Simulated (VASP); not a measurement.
# C2H4 in VASP: notebook, part 2 of 2

VASP 6.6.1. The steps go on from the part before.

## 4. Single point, LDA

INCAR reads:

```
SYSTEM = H2C
PREC = Accurate ; ENCUT = 520
EDIFF = 1E-6 ; ISMEAR = 0
SIGMA = 0.005 ; LREAL = .FALSE.
LASPH = .TRUE. ; NELM = 120
ALGO = Normal ; ISIF = 2
LWAVE = .FALSE. ; LCHARG = .FALSE.
GGA = CA ; NBANDS = 15
GGA_COMPAT = .FALSE. ; NELMDL = -8
```

KPOINTS reads:

```
Automatic mesh
0
G
  1 1 1
  0 0 0
```

POSCAR reads:

```
H2C
1.0
   13.0146151263      0.0000000000      0.0000000000
    0.0000000000     13.5146151263      0.0000000000
    0.0000000000      0.0000000000     14.0146151263
C H
2 4
Direct
    0.5459671653      0.4885607098      0.4821424628
    0.4589777067      0.5217044599      0.5189596852
    0.5667428464      0.4102337020      0.4852187412
    0.6006294289      0.5381442952      0.4471595818
    0.4382102894      0.6000314969      0.5159142632
    0.4043643133      0.4721278862      0.5540114657
```

Potentials or basis: VASP PAW LDA potentials, release 64 (C, H).

On the command line:

```
> cat potpaw_LDA.64/C/POTCAR potpaw_LDA.64/H/POTCAR > POTCAR
> mpirun -np 1 vasp_gam > vasp.out
```

OUTCAR:

```text
SYSTEM = H2C
   PREC = Accurate
   ENCUT = 520
   EDIFF = 1E-6
   ISMEAR = 0
   LREAL = .FALSE.
   LASPH = .TRUE.
   NELM = 120
   ISIF = 2
   GGA = CA
   NELMDL = -8

 ion  position               nearest neighbor table
   1  0.546  0.489  0.482-   4 1.09   3 1.09   2 1.32
   2  0.459  0.522  0.519-   5 1.09   6 1.09   1 1.32
   3  0.567  0.410  0.485-   1 1.09
   4  0.601  0.538  0.447-   1 1.09
   5  0.438  0.600  0.516-   2 1.09
   6  0.404  0.472  0.554-   2 1.09

  LATTYP: Found a simple orthorhombic cell.
 ALAT       =    13.0146151263
 B/A-ratio  =     1.0384183470
 C/A-ratio  =     1.0768366940

  Lattice vectors:

 A1 = (  13.0146151263,   0.0000000000,   0.0000000000)
 A2 = (   0.0000000000,  13.5146151263,   0.0000000000)
 A3 = (   0.0000000000,   0.0000000000,  14.0146151263)

Analysis of symmetry for initial positions (statically):
=====================================================================
 Subroutine PRICEL returns:
 Original cell was already a primitive cell.

 Routine SETGRP: Setting up the symmetry group for a
 simple orthorhombic supercell.

 Subroutine GETGRP returns: Found  1 space group operations
 (whereof  1 operations were pure point group operations)
 out of a pool of  8 trial point group operations.

The static configuration has the point symmetry C_1 .

Analysis of symmetry for dynamics (positions and initial velocities):
=====================================================================
 Subroutine PRICEL returns:
 Original cell was already a primitive cell.

 Routine SETGRP: Setting up the symmetry group for a
 simple orthorhombic supercell.

 Subroutine GETGRP returns: Found  1 space group operations
 (whereof  1 operations were pure point group operations)
 out of a pool of  8 trial point group operations.

The dynamic configuration has the point symmetry C_1 .

 Subroutine INISYM returns: Found  1 space group operations
 (whereof  1 operations are pure point group operations),
 and found     1 'primitive' translations

----------------------------------------------------------------------------------------

                                     Primitive cell

  volume of cell :    2464.9958

  direct lattice vectors                    reciprocal lattice vectors
    13.014615126  0.000000000  0.000000000     0.076836694  0.000000000  0.000000000
     0.000000000 13.514615126  0.000000000     0.000000000  0.073993968  0.000000000
     0.000000000  0.000000000 14.014615126     0.000000000  0.000000000  0.071354082

  length of vectors
    13.014615126 13.514615126 14.014615126     0.076836694  0.073993968  0.071354082

  position of ions in fractional coordinates (direct lattice)
     0.545967165  0.488560710  0.482142463
     0.458977707  0.521704460  0.518959685
     0.566742846  0.410233702  0.485218741
     0.600629429  0.538144295  0.447159582
     0.438210289  0.600031497  0.515914263
     0.404364313  0.472127886  0.554011466

  ion indices of the primitive-cell ions
   primitive index   ion index
                 1           1
                 2           2
                 3           3
                 4           4
                 5           5
                 6           6

----------------------------------------------------------------------------------------

 KPOINTS: Automatic mesh

Automatic generation of k-mesh.
 Grid dimensions read from file:
 generate k-points for:    1    1    1

 Generating k-lattice:

  Cartesian coordinates                     Fractional coordinates (reciprocal lattice)
     0.076836694  0.000000000  0.000000000     1.000000000  0.000000000  0.000000000
     0.000000000  0.073993968  0.000000000     0.000000000  1.000000000  0.000000000
     0.000000000  0.000000000  0.071354082     0.000000000  0.000000000  1.000000000

  Length of vectors
     0.076836694  0.073993968  0.071354082

  Shift w.r.t. Gamma in fractional coordinates (k-lattice)
     0.000000000  0.000000000  0.000000000

 Subroutine IBZKPT returns following result:
 ===========================================

 Found      1 irreducible k-points:

 Following reciprocal coordinates:
            Coordinates               Weight
  0.000000  0.000000  0.000000      1.000000
   k-points           NKPTS =      1   k-points in BZ     NKDIM =      1   number of bands    NBANDS=     15
   number of dos      NEDOS =    301   number of ions     NIONS =      6
   total plane-waves  NPLWV = ******
   dimension x,y,z NGX =    98 NGY =  108 NGZ =  108
   dimension x,y,z NGXF=   196 NGYF=  216 NGZF=  216
   ions per type =               2   4
   NGX,Y,Z   is equivalent  to a cutoff of  12.52, 13.29, 12.81 a.u.
   NGXF,Y,Z  is equivalent  to a cutoff of  25.04, 26.57, 25.62 a.u.
 SYSTEM =  H2C
   PREC   = accura    normal or accurate (medium, high low for compatibility)
   ISTART =      0    job   : 0-new  1-cont  2-samecut
   ICHARG =      2    charge: 1-file 2-atom 10-const
   ISPIN  =      1    spin polarized calculation?
   LNONCOLLINEAR =      F non collinear calculations
   LSORBIT =      F    spin-orbit coupling
   LASPH  =      T    aspherical Exc in radial PAW
   ENCUT  =  520.0 eV  38.22 Ry    6.18 a.u.  24.20 25.13 26.06*2*pi/ulx,y,z
   NELM   =    120;   NELMIN=  2; NELMDL= -8     # of ELM steps
   EDIFF  = 0.1E-05   stopping-criterion for ELM
   LREAL  =      F    real-space projection
   EDIFFG = 0.1E-04   stopping-criterion for IOM
   NSW    =      0    number of steps for IOM
   IBRION =     -1    ionic relax: 0-MD 1-quasi-New 2-CG
   NFREE  =      0    steps in history (QN), initial steepest desc. (CG)
   ISIF   =      2    stress and relaxation
   ISYM   =      2    0-nonsym 1-usesym 2-fastsym
   POTIM  = 0.5000    time-step for ionic-motion
   TEBEG  =    0.0;   TEEND  =   0.0 temperature during run
   PSTRESS=    0.0 pullay stress
   NELECT =      12.0000    total number of electrons
   NUPDOWN=      -1.0000    fix difference up-down
   EMIN   =  10.00;   EMAX   =-10.00  energy-range for DOS
   EFERMI =   0.00;   METHOD = LEGACY
   ISMEAR =     0;   SIGMA  =   0.01  broadening in eV -4-tet -1-fermi 0-gaus
   EFERMI_NEDOS =   21; number of points for ismear=-14 and -15
   IALGO  =     38    algorithm
   IMIX   =      4    mixing-type and parameters
     AMIX     =   0.40;   BMIX     =  1.00
     AMIX_MAG =   1.60;   BMIX_MAG =  1.00
  volume/ion in A,a.u.               =     410.83      2772.44
  Fermi-wavevector in a.u.,A,eV,Ry     =   0.277458  0.524319  1.047413  0.076983
  Thomas-Fermi vector in A             =   1.123187
   LORBIT       =      0    0 simple, 1 ext, 2 COOP (PROOUT), +10 PAW based schemes
   GGA     = CA    functional components
   LHFCALC =     F    Hartree Fock is set to
   AEXX    =    0.0000 exact exchange contribution
   IVDW    =     0    specifies the selected vdW correction
   LEPSILON=     F    determine dielectric tensor
   LRPA    =     F    only Hartree local field effects (RPA)
 non-spin polarized calculation
 Gauss-broadening in eV      SIGMA  =   0.01
  energy-cutoff  :      520.00
  volume of cell :     2465.00
 maximum number of plane-waves:     33220
 NGX is ok and might be reduce to    98

 number of electron      11.9999997 magnetization

 Free energy of the ion-electron system (eV)
  ---------------------------------------------------
  ext. energy  EPLUGINS =         0.00000000
  ---------------------------------------------------
  free energy    TOTEN  =       -33.35659312 eV

  energy without entropy =      -33.35659312  energy(sigma->0) =      -33.35659312

 E-fermi :  -6.8703     XC(G=0):  -0.3754

 val. band max:       -6.9049942798   @ k =   0.0000   0.0000   0.0000
 cond. band min:      -1.1588294428   @ k =   0.0000   0.0000   0.0000
 fundamental gap:      5.7461648370
 Fermi energy:        -6.8702835957

 k-point     1 :       0.0000    0.0000    0.0000
  band No.  band energies     occupation
      1     -18.6800      2.00000
      2     -14.0171      2.00000
      3     -11.4463      2.00000
      4     -10.1881      2.00000
      5      -8.3452      2.00000
      6      -6.9050      2.00000
      7      -1.1588      0.00000
      8      -0.3144      0.00000
      9       0.3794      0.00000
     10       0.3883      0.00000
     11       0.4448      0.00000
     12       0.6464      0.00000
     13       0.7589      0.00000
     14       0.8063      0.00000
     15       1.2185      0.00000

------------------------ aborting loop because EDIFF is reached ----------------------------------------

  FORCE on cell =-STRESS in cart. coord.  units (eV):
  Direction    XX          YY          ZZ          XY          YZ          ZX
  --------------------------------------------------------------------------------------
  -------------------------------------------------------------------------------------
  Total        0.0534628      0.0514473     -0.0348020     -0.0197809     -0.0104589     -0.0605628
  in kB        0.0347493      0.0334393     -0.0226203     -0.0128570     -0.0067980     -0.0393641
  external PRESSURE =       0.0151894 kB  Pullay stress =       0.0000000 kB

 VOLUME and BASIS-vectors are now :
 -----------------------------------------------------------------------------
  energy-cutoff  :      520.00
  volume of cell :     2465.00
      direct lattice vectors                 reciprocal lattice vectors
    13.014615126  0.000000000  0.000000000     0.076836694  0.000000000  0.000000000
     0.000000000 13.514615126  0.000000000     0.000000000  0.073993968  0.000000000
     0.000000000  0.000000000 14.014615126     0.000000000  0.000000000  0.071354082

 POSITION                                       TOTAL-FORCE (eV/Angst)
 -----------------------------------------------------------------------------------
      7.10555      6.60271      6.75704         0.019242     -0.007814     -0.008456
      5.97342      7.05063      7.27302        -0.016113      0.007774      0.011761
      7.37594      5.54415      6.80015         0.015344     -0.039961     -0.000812
      7.81696      7.27281      6.26677         0.030020      0.021690     -0.021270
      5.70314      8.10919      7.23034        -0.015804      0.041301      0.000002
      5.26265      6.38063      7.76426        -0.032689     -0.022990      0.018776
 -----------------------------------------------------------------------------------
    total drift:                               -0.000054      0.000323      0.000103

  FREE ENERGIE OF THE ION-ELECTRON SYSTEM (eV)
  ---------------------------------------------------
  free  energy   TOTEN  =       -33.3565931193 eV

  energy  without entropy=      -33.3565931193  energy(sigma->0) =      -33.35659312
```

Wall time 1.9 min (1 thread of Intel Xeon 8481C, shared host); peak memory 1.1 GiB.

What came out:

```
Free energy                     : -33.3566 eV
Largest force                   : 0.044 eV/Å
Gap between the frontier levels : 5.75 eV
```

Forces on the atoms (eV/Å):
```
C    0.019 -0.008 -0.008
C   -0.016  0.008  0.012
H    0.015 -0.040 -0.001
H    0.030  0.022 -0.021
H   -0.016  0.041  0.000
H   -0.033 -0.023  0.019
```

## 5. Overview

| level | potentials or basis | cell | gap on the mesh (eV) | largest force (eV/Å) |
| --- | --- | --- | --- | --- |
| revPBE+D3(BJ) | VASP PAW PBE potentials, release 64 (C, H) | as given, atomic positions A | 5.65 | 0.04 |
| PBEsol | VASP PAW PBE potentials, release 64 (C, H) | as given, atomic positions B | 5.69 | 0.18 |
| LDA | VASP PAW LDA potentials, release 64 (C, H) | as given, atomic positions C | 5.75 | 0.04 |

Alike in all rows: task single point; no spin polarisation; k mesh 1 × 1 × 1; cutoff (eV) 520; smearing gaussian 0.005 eV.

Caveats: the PAW data sets were made with another functional, which shifts forces and pressure a little (at least some runs).

Total energies depend on the potentials used, so only differences within one code and one set of settings carry meaning.
